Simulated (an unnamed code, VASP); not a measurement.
## Ge in VASP and in the unnamed code

```
CELL_PARAMETERS angstrom
3.89500 0.00000 0.00000
-1.94750 3.37317 0.00000
0.00000 0.00000 28.00000
ATOMIC_POSITIONS crystal
Ge 0.33333 0.66667 0.51020
Ge 0.66667 0.33333 0.48980
```

Alike in both runs: task single point; functional LDA; k mesh 12 × 12 × 1; occupations gaussian, width 0.1 eV; no spin polarisation.

|  | VASP | unnamed code |
| --- | --- | --- |
| version | VASP 6.6.1 | unnamed code |
| potentials or method | VASP PAW LDA potentials, release 64 (Ge_d), cutoff 520 eV | scalar-relativistic, plane waves, PAW |
| valence electrons in the cell | 28 | 28 |

The unnamed code gave:

| Property | Result |
| --- | --- |
| gap on the k mesh at the Fermi level (eV) | none |
| rms of the force components (eV/Å) | 0.176 |

Problem. Estimate VASP's values.

Solution. gap on the k mesh at the Fermi level (eV): none; rms of the force components (eV/Å): 0.182.

LDA's correlation is that of Perdew and Zunger in VASP and of Perdew and Wang (1992) in the unnamed code. Atom by atom the forces differ by 0.005 eV/Å (rms over components). A gap of «none» marks a metal or a gap that the smearing closes. The unnamed code's warnings: xc potential rough in thin density.

Time and hardware:

- unnamed code: 7.8 s of wall time on 1 thread of an Arm Neoverse V2, started by `dft run input.yaml --threads 1 --pin off --max-ram 3072MiB --backend cpu --events-out ev --progress --plain --runs-dir out`.

Each time is that of a single run on a shared host, so it is rough. A run may also have computed things that aren't shown. The unnamed code was a development build.
